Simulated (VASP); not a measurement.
Wanted: the native input for a VASP 6.6.1 run.

```yaml
Task: single point
Functional: PBE
Potentials_or_basis: VASP PAW PBE potentials, release 64 (Ca_sv, Ta_pv)
Cutoff: 520 eV
k_mesh: 10 × 10 × 10
Occupations: gaussian, width 0.1 eV
Spin: no spin polarisation
Dipole_correction: no
Further_INCAR_settings: ALGO = Fast; EDIFF = 1e-06; NBANDS = 30
```

The structure of CaTa3 lies in POSCAR:

```
CaTa3
1.0
    4.3486992829      0.0000000000      0.0000000000
    0.0000000000      4.3486992829      0.0000000000
    0.0000000000      0.0000000000      4.3486992829
Ca Ta
1 3
Direct
    0.0000000000      0.0000000000      0.0000000000
    0.0000000000      0.5000000000      0.5000000000
    0.5000000000      0.0000000000      0.5000000000
    0.5000000000      0.5000000000      0.0000000000
```

The input as run:

INCAR

```
SYSTEM = CaTa3
ALGO = Fast
EDIFF = 1E-6
ENCUT = 520
GGA = PE
ISIF = 2
ISMEAR = 0
LASPH = .True.
LCHARG = .False.
LREAL = .False.
LWAVE = .False.
NBANDS = 30
NELM = 60
PREC = Accurate
SIGMA = 0.1
```

KPOINTS

```
k-points
0
Gamma
  10 10 10
  0 0 0
```

Potentials or basis: VASP PAW PBE potentials, release 64 (Ca_sv, Ta_pv).

Command:

```console
$ cat potpaw_PBE.64/Ca_sv/POTCAR potpaw_PBE.64/Ta_pv/POTCAR > POTCAR
$ mpirun -np 1 vasp_std > vasp.out
```

Results of the run:

```yaml
Pressure: 0.1 GPa
Band_gap_on_the_k_mesh: zero (an odd number of electrons rules out a gap without spin polarisation)
```

Caveat: spin-orbit coupling is left out, which moves the levels of the heavy elements.

It took 47 s on 1 thread of Intel(R) Xeon(R) 6975P-C (Granite Rapids), with other jobs on the host, peak memory 0.26 GiB.
